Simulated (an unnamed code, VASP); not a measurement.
Ba7B in VASP and in the unnamed code

File INCAR:

```
ALGO = Fast
EDIFF = 1E-6
ENCUT = 520
GGA = PE
ISIF = 2
ISMEAR = 0
LASPH = T
LCHARG = F
LREAL = F
LWAVE = F
NBANDS = 46
NELM = 100
PREC = Accurate
SIGMA = 0.1
```

The input KPOINTS:

```
k-points
0
Gamma
  4 4 4
```

File POSCAR:

```
Ba7B
1.0
    0.0000000000      5.2176246000      5.2176246000
    5.2176246000      0.0000000000      5.2176246000
    5.2176246000      5.2176246000      0.0000000000
Ba B
7 1
Direct
    0.7905576800      0.2094423200      0.2094423200
    0.2094423200      0.7905576800      0.7905576800
    0.2094423200      0.7905576800      0.2094423200
    0.7905576800      0.2094423200      0.7905576800
    0.2094423200      0.2094423200      0.7905576800
    0.7905576800      0.7905576800      0.2094423200
    0.5000000000      0.5000000000      0.5000000000
    0.0000000000      0.0000000000      0.0000000000
```

Input for the unnamed code:

```yaml
crystal:
  lattice:
    - [0.0, 5.2176246, 5.2176246]
    - [5.2176246, 0.0, 5.2176246]
    - [5.2176246, 5.2176246, 0.0]
  atoms:
    - { symbol: Ba, position: [0.79055768, 0.20944232, 0.20944232] }
    - { symbol: Ba, position: [0.20944232, 0.79055768, 0.79055768] }
    - { symbol: Ba, position: [0.20944232, 0.79055768, 0.20944232] }
    - { symbol: Ba, position: [0.79055768, 0.20944232, 0.79055768] }
    - { symbol: Ba, position: [0.20944232, 0.20944232, 0.79055768] }
    - { symbol: Ba, position: [0.79055768, 0.79055768, 0.20944232] }
    - { symbol: Ba, position: [0.5, 0.5, 0.5] }
    - { symbol: B, position: [0.0, 0.0, 0.0] }
basis:
  ecutwfc: 420
kpoints:
  mp_grid: { grid: [4, 4, 4] }
hamiltonian:
  xc: pbe
scf:
  occupations: { method: gaussian, width: 0.1 }
  lower_state_search: "off"
output:
  forces: true
  stress: true
  eigenvalues: true
```

Alike in both runs: task single point; functional PBE; k mesh 4 × 4 × 4; occupations gaussian, width 0.1 eV; no spin polarisation.

|  | VASP | unnamed code |
| --- | --- | --- |
| version | VASP 6.6.1 | unnamed code |
| potentials or method | VASP PAW PBE potentials, release 64 (Ba_sv, B) | scalar-relativistic, plane waves, PAW |
| plane-wave cutoff (eV) | 520 | 420 |
| valence electrons in the cell | 73 | 73 |

```csv
,VASP,unnamed code,unnamed code less VASP
gap on the k mesh at the Fermi level (eV),none,none,-
pressure (GPa),26.0,21.8,-4.19
rms of the force components (eV/Å),2.967,2.348,-0.6184
```

Atom by atom the forces differ by 0.618 eV/Å (rms over components). A gap of «none» marks a metal or a gap that the smearing closes. The functional is the same, so the differences come from potentials, cutoffs and numerics.

Spin-orbit coupling is off throughout.

Cost of the runs:

- unnamed code: 6.4 s of wall time on 1 thread of an Intel Xeon Platinum 8581C (Emerald Rapids), started by `dft run input.yaml --threads 1 --pin off --max-ram 2560MiB --backend cpu --events-out ev --progress --plain --runs-dir out`.

Each time is that of a single run on a shared host, so it is rough. A time includes anything else that the run computed. The unnamed code was a development build. These times show the scale of the cost.
